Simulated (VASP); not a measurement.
# MgS (P1) in VASP: single point with PBE

Aim: the single point of MgS with PBE.

Program: VASP 6.6.1. These are calculated values, not measurements. Logs are shortened: lines on timing, memory, paths and dates and some standing lists are left out, and cuts for length are marked.

### 1 The cell of the first run

The typed cell holds 32 atoms: a = 9.058 Å, b = 9.058 Å, c = 9.058 Å, α = 109.47°, β = 109.47°, γ = 109.47°.

### 2 Single point, PBE

Input file INCAR:

```
SYSTEM = MgS
PREC = Accurate ; ENCUT = 520
EDIFF = 1E-6 ; ISMEAR = 0
SIGMA = 0.02 ; LREAL = Auto
LASPH = .True. ; NELM = 60
ALGO = Normal ; ISIF = 2
LWAVE = .False. ; LCHARG = .False.
GGA = PE ; NBANDS = 86
```

Input file KPOINTS:

```
Automatic mesh
0
Gamma
  2 2 2
  0.5 0.5 0.5
```

Input file POSCAR:

```
MgS
1.0
    5.2297549304      5.2297549304      5.2297549304
   -5.2297549304      5.2297549304     -5.2297549304
   -5.2297549304     -5.2297549304      5.2297549304
Mg S
16 16
Direct
    0.5003399464      0.7492270216      0.7485678404
    0.5006594334      0.4995021517     -0.0012540249
    0.7504106215      0.4989655052      0.7483061892
    0.5004160551      0.2493208780      0.2485785127
    0.7505778877      0.2494720806     -0.0010983987
    0.0004113654      0.2494183542      0.7487158685
    0.5002296388     -0.0009036702      0.4986454266
    0.7503269171     -0.0010842459      0.2483737464
    0.0006416150     -0.0005054529     -0.0013574148
    0.2504769765     -0.0007195942      0.7486799446
    0.7505195434      0.7494259563      0.4990243088
    0.0003172828      0.7494157119      0.2486332505
    0.2505223848      0.7494027610     -0.0011570576
    0.0002773893      0.4990126372      0.4985710197
    0.2503987124      0.4992799372      0.2486914578
    0.2504687142      0.2492135181      0.4988485432
    0.5005328922     -0.0007480886     -0.0014069624
    0.5005088823      0.7491887844      0.2486688141
    0.7505999276      0.7491831206     -0.0015546857
    0.5003861260      0.4991394912      0.4986113278
    0.7505127790      0.4993508234      0.2487820046
    0.0004323544      0.4992080082     -0.0013175552
    0.5005466444      0.2492423662      0.7487023078
    0.7503632536      0.2489718601      0.4984579108
    0.0004989935      0.2491383160      0.2486480465
    0.2505514681      0.2493215456     -0.0013939304
    0.7504538196     -0.0007670728      0.7486307186
    0.0004833171     -0.0007580590      0.4986726017
    0.2505639026     -0.0007387446      0.2486500031
    0.0005615616      0.7491970652      0.7486931100
    0.2503221880      0.7491237166      0.4985672195
    0.2504732121      0.4992826826      0.7487183023
```

Potentials or basis: VASP PAW PBE potentials, release 64 (Mg, S).

Launch:

```
$ cat potpaw_PBE.64/Mg/POTCAR potpaw_PBE.64/S/POTCAR > POTCAR
$ mpirun -np 1 vasp_std > vasp.out
```

OUTCAR:

```text
SYSTEM = MgS
   PREC = Accurate
   ENCUT = 520
   EDIFF = 1E-6
   ISMEAR = 0
   LREAL = Auto
   LASPH = .True.
   NELM = 60
   ISIF = 2
   GGA = PE

 ion  position               nearest neighbor table
   1  0.500  0.749  0.749-  17 2.61  31 2.61  32 2.61  27 2.62  20 2.62  19 2.62
   2  0.501  0.500  0.999-  18 2.61  19 2.61  32 2.61  21 2.62  26 2.62  23 2.62
   3  0.750  0.499  0.748-  24 2.61  20 2.61  23 2.61  30 2.61  22 2.62  19 2.62
   4  0.500  0.249  0.249-  26 2.61  20 2.61  21 2.61  29 2.61  17 2.62  24 2.62
   5  0.751  0.249  0.999-  22 2.61  21 2.61  17 2.61  23 2.61  25 2.61  27 2.62
   6  0.000  0.249  0.749-  22 2.61  24 2.61  32 2.61  27 2.62  26 2.62  28 2.62
[... 24 lines left out ...]
  31  0.250  0.749  0.499-  15 2.61   7 2.61   1 2.61  10 2.62  14 2.62  12 2.62
  32  0.250  0.499  0.749-   6 2.61  16 2.61   1 2.61   2 2.61  14 2.62  13 2.62

  LATTYP: Found a body centered cubic cell.
 ALAT       =    10.4595098608

  Lattice vectors:

 A1 = (   5.2297549304,   5.2297549304,   5.2297549304)
 A2 = (  -5.2297549304,   5.2297549304,  -5.2297549304)
 A3 = (  -5.2297549304,  -5.2297549304,   5.2297549304)

Analysis of symmetry for initial positions (statically):
=====================================================================
 Subroutine PRICEL returns:
 Original cell was already a primitive cell.

 Routine SETGRP: Setting up the symmetry group for a
 body centered cubic supercell.

 Subroutine GETGRP returns: Found  1 space group operations
 (whereof  1 operations were pure point group operations)
 out of a pool of 48 trial point group operations.

The static configuration has the point symmetry C_1 .

Analysis of symmetry for dynamics (positions and initial velocities):
=====================================================================
 Subroutine PRICEL returns:
 Original cell was already a primitive cell.

 Routine SETGRP: Setting up the symmetry group for a
 body centered cubic supercell.

 Subroutine GETGRP returns: Found  1 space group operations
 (whereof  1 operations were pure point group operations)
 out of a pool of 48 trial point group operations.

The dynamic configuration has the point symmetry C_1 .

 Subroutine INISYM returns: Found  1 space group operations
 (whereof  1 operations are pure point group operations),
 and found     1 'primitive' translations

----------------------------------------------------------------------------------------

                                     Primitive cell

  volume of cell :     572.1422

  direct lattice vectors                    reciprocal lattice vectors
     5.229754930  5.229754930  5.229754930     0.000000000  0.095606774  0.095606774
    -5.229754930  5.229754930 -5.229754930    -0.095606774  0.095606774  0.000000000
    -5.229754930 -5.229754930  5.229754930    -0.095606774  0.000000000  0.095606774

  length of vectors
     9.058201251  9.058201251  9.058201251     0.135208397  0.135208397  0.135208397

  position of ions in fractional coordinates (direct lattice)
     0.500339946  0.749227022  0.748567840
     0.500659433  0.499502152  0.998745975
     0.750410622  0.498965505  0.748306189
     0.500416055  0.249320878  0.248578513
     0.750577888  0.249472081  0.998901601
     0.000411365  0.249418354  0.748715868
[... 24 lines left out ...]
     0.250322188  0.749123717  0.498567220
     0.250473212  0.499282683  0.748718302

  ion indices of the primitive-cell ions
   primitive index   ion index
                 1           1
                 2           2
                 3           3
                 4           4
                 5           5
                 6           6
[... 24 lines left out ...]
                31          31
                32          32

----------------------------------------------------------------------------------------

 KPOINTS: Automatic mesh

Automatic generation of k-mesh.
 Grid dimensions read from file:
 generate k-points for:    2    2    2

 Generating k-lattice:

  Cartesian coordinates                     Fractional coordinates (reciprocal lattice)
     0.000000000  0.047803387  0.047803387     0.500000000  0.000000000  0.000000000
    -0.047803387  0.047803387  0.000000000     0.000000000  0.500000000  0.000000000
    -0.047803387  0.000000000  0.047803387     0.000000000  0.000000000  0.500000000

  Length of vectors
     0.067604199  0.067604199  0.067604199

  Shift w.r.t. Gamma in fractional coordinates (k-lattice)
     0.500000000  0.500000000  0.500000000

 Subroutine IBZKPT returns following result:
 ===========================================

 Found      4 irreducible k-points:

 Following reciprocal coordinates:
            Coordinates               Weight
  0.250000  0.250000  0.250000      2.000000
 -0.250000  0.250000  0.250000      2.000000
  0.250000 -0.250000  0.250000      2.000000
  0.250000  0.250000 -0.250000      2.000000
   k-points           NKPTS =      4   k-points in BZ     NKDIM =      4   number of bands    NBANDS=     86
   number of dos      NEDOS =    301   number of ions     NIONS =     32
   total plane-waves  NPLWV = 343000
   dimension x,y,z NGX =    70 NGY =   70 NGZ =   70
   dimension x,y,z NGXF=   140 NGYF=  140 NGZF=  140
   ions per type =              16  16
   NGX,Y,Z   is equivalent  to a cutoff of  12.85, 12.85, 12.85 a.u.
   NGXF,Y,Z  is equivalent  to a cutoff of  25.69, 25.69, 25.69 a.u.
 SYSTEM =  MgS
   PREC   = accura    normal or accurate (medium, high low for compatibility)
   ISTART =      0    job   : 0-new  1-cont  2-samecut
   ICHARG =      2    charge: 1-file 2-atom 10-const
   ISPIN  =      1    spin polarized calculation?
   LNONCOLLINEAR =      F non collinear calculations
   LSORBIT =      F    spin-orbit coupling
   LASPH  =      T    aspherical Exc in radial PAW
   ENCUT  =  520.0 eV  38.22 Ry    6.18 a.u.  16.84 16.84 16.84*2*pi/ulx,y,z
   NELM   =     60;   NELMIN=  2; NELMDL= -5     # of ELM steps
   EDIFF  = 0.1E-05   stopping-criterion for ELM
   LREAL  =      T    real-space projection
   EDIFFG = 0.1E-04   stopping-criterion for IOM
   NSW    =      0    number of steps for IOM
   IBRION =     -1    ionic relax: 0-MD 1-quasi-New 2-CG
   NFREE  =      0    steps in history (QN), initial steepest desc. (CG)
   ISIF   =      2    stress and relaxation
   ISYM   =      2    0-nonsym 1-usesym 2-fastsym
   POTIM  = 0.5000    time-step for ionic-motion
   TEBEG  =    0.0;   TEEND  =   0.0 temperature during run
   PSTRESS=    0.0 pullay stress
   NELECT =     128.0000    total number of electrons
   NUPDOWN=      -1.0000    fix difference up-down
   EMIN   =  10.00;   EMAX   =-10.00  energy-range for DOS
   EFERMI =   0.00;   METHOD = LEGACY
   ISMEAR =     0;   SIGMA  =   0.02  broadening in eV -4-tet -1-fermi 0-gaus
   EFERMI_NEDOS =   21; number of points for ismear=-14 and -15
   IALGO  =     38    algorithm
   IMIX   =      4    mixing-type and parameters
     AMIX     =   0.40;   BMIX     =  1.00
     AMIX_MAG =   1.60;   BMIX_MAG =  1.00
  volume/ion in A,a.u.               =      17.88       120.66
  Fermi-wavevector in a.u.,A,eV,Ry     =   0.993826  1.878058 13.438327  0.987689
  Thomas-Fermi vector in A             =   2.125734
   LORBIT       =      0    0 simple, 1 ext, 2 COOP (PROOUT), +10 PAW based schemes
   GGA     = PE    functional components
   LHFCALC =     F    Hartree Fock is set to
   AEXX    =    0.0000 exact exchange contribution
   IVDW    =     0    specifies the selected vdW correction
   LEPSILON=     F    determine dielectric tensor
   LRPA    =     F    only Hartree local field effects (RPA)
 non-spin polarized calculation
 Gauss-broadening in eV      SIGMA  =   0.02
  energy-cutoff  :      520.00
  volume of cell :      572.14
 maximum number of plane-waves:     15375
 NGX is ok and might be reduce to    70
   NGX = 33   NGY = 33   NGZ = 33

 number of electron     127.9999986 magnetization

 Free energy of the ion-electron system (eV)
  ---------------------------------------------------
  ext. energy  EPLUGINS =         0.00000000
  ---------------------------------------------------
  free energy    TOTEN  =      -136.06409688 eV

  energy without entropy =     -136.06409688  energy(sigma->0) =     -136.06409688

 E-fermi :   3.4278     XC(G=0):  -9.6257

 val. band max:        3.2792854755   @ k =   0.2500   0.2500   0.2500
 cond. band min:       6.9688054591   @ k =   0.2500  -0.2500   0.2500
 fundamental gap:      3.6895199836
 Fermi energy:         3.4277526461

 k-point     1 :       0.2500    0.2500    0.2500
  band No.  band energies     occupation
      1      -8.4464      2.00000
      2      -8.4462      2.00000
      3      -8.4461      2.00000
      4      -8.4460      2.00000
      5      -7.5649      2.00000
      6      -7.5647      2.00000
[... 68 lines left out ...]
     75       7.9731      0.00000
     76       7.9733      0.00000

 k-point     2 :      -0.2500    0.2500    0.2500
  band No.  band energies     occupation
      1      -8.7955      2.00000
      2      -8.1357      2.00000
      3      -8.1356      2.00000
      4      -8.1356      2.00000
      5      -8.1355      2.00000
      6      -7.7603      2.00000
[... 68 lines left out ...]
     75       8.9055      0.00000
     76       8.9056      0.00000

 k-point     3 :       0.2500   -0.2500    0.2500
  band No.  band energies     occupation
      1      -8.7955      2.00000
      2      -8.1358      2.00000
      3      -8.1356      2.00000
      4      -8.1356      2.00000
      5      -8.1355      2.00000
      6      -7.7604      2.00000
[... 68 lines left out ...]
     75       8.9053      0.00000
     76       8.9058      0.00000

 k-point     4 :       0.2500    0.2500   -0.2500
  band No.  band energies     occupation
      1      -8.7955      2.00000
      2      -8.1357      2.00000
      3      -8.1357      2.00000
      4      -8.1356      2.00000
      5      -8.1355      2.00000
      6      -7.7605      2.00000
[... 68 lines left out ...]
     75       8.9056      0.00000
     76       8.9056      0.00000
 [bands above 76 left out]

------------------------ aborting loop because EDIFF is reached ----------------------------------------

  FORCE on cell =-STRESS in cart. coord.  units (eV):
  Direction    XX          YY          ZZ          XY          YZ          ZX
  --------------------------------------------------------------------------------------
  -------------------------------------------------------------------------------------
  Total       -1.0142087     -0.9856127     -0.9833536     -0.0044019      0.0001836      0.0000601
  in kB       -2.8401018     -2.7600240     -2.7536979     -0.0123268      0.0005142      0.0001683
  external PRESSURE =      -2.7846079 kB  Pullay stress =       0.0000000 kB

 VOLUME and BASIS-vectors are now :
 -----------------------------------------------------------------------------
  energy-cutoff  :      520.00
  volume of cell :      572.14
      direct lattice vectors                 reciprocal lattice vectors
     5.229754930  5.229754930  5.229754930     0.000000000  0.095606774  0.095606774
    -5.229754930  5.229754930 -5.229754930    -0.095606774  0.095606774  0.000000000
    -5.229754930 -5.229754930  5.229754930    -0.095606774  0.000000000  0.095606774

 POSITION                                       TOTAL-FORCE (eV/Angst)
 -----------------------------------------------------------------------------------
     -5.21644      2.62010      2.61321         0.001573      0.001344      0.002128
     -5.21714      0.00740      5.22925         0.002414     -0.003403      0.000160
     -2.59846      2.62047      5.22845        -0.004850      0.000377      0.002116
      0.01316      2.62094      2.61317         0.001997     -0.000222      0.002634
     -2.60335      0.00601      7.84467         0.005156     -0.000451     -0.000295
     -5.21785     -2.60905      2.61335         0.005135     -0.000189      0.001758
[... 24 lines left out ...]
     -5.21599      2.61947     -0.00123         0.000693      0.002164     -0.000651
     -5.21683      0.00543      2.61440         0.001728      0.000943     -0.000203
 -----------------------------------------------------------------------------------
    total drift:                               -0.003708     -0.012064     -0.001796

  FREE ENERGIE OF THE ION-ELECTRON SYSTEM (eV)
  ---------------------------------------------------
  free  energy   TOTEN  =      -136.0640968753 eV

  energy  without entropy=     -136.0640968753  energy(sigma->0) =     -136.06409688
```

Run time: 9.6 min. Hardware: 1 thread of Intel Xeon 8259CL, shared host; peak memory 0.72 GiB.

What came out:

```
Free energy            : -136.0641 eV
Pressure               : -0.3 GPa
Largest force          : 0.008 eV/Å
Band gap on the k mesh : 3.69 eV
```

Forces on the atoms (eV/Å):
```
Mg   0.002  0.001  0.002
Mg   0.002 -0.003  0.000
Mg  -0.005  0.000  0.002
Mg   0.002  0.000  0.003
Mg   0.005  0.000  0.000
Mg   0.005  0.000  0.002
Mg   0.001  0.005  0.002
Mg  -0.003  0.003  0.002
Mg   0.002 -0.005  0.002
Mg   0.003  0.000  0.000
Mg   0.007  0.002 -0.002
Mg   0.005  0.000  0.005
Mg   0.005  0.000  0.000
Mg  -0.002  0.004  0.001
Mg   0.004  0.001  0.001
Mg   0.002  0.004 -0.002
S   -0.004 -0.003  0.000
S   -0.004 -0.002 -0.001
S   -0.005 -0.005 -0.003
S   -0.004  0.001  0.000
S    0.002  0.000 -0.001
S   -0.003  0.002 -0.001
S   -0.003 -0.002 -0.001
S   -0.003  0.002 -0.002
S   -0.004 -0.001 -0.001
S    0.000 -0.003 -0.002
S   -0.002  0.000  0.000
S   -0.004 -0.001 -0.001
S   -0.002 -0.002 -0.002
S   -0.003 -0.002 -0.002
S    0.001  0.002 -0.001
S    0.002  0.001  0.000
```

Caveat: a shifted mesh leaves out Γ, where band edges can lie. A k mesh can miss the band edges.
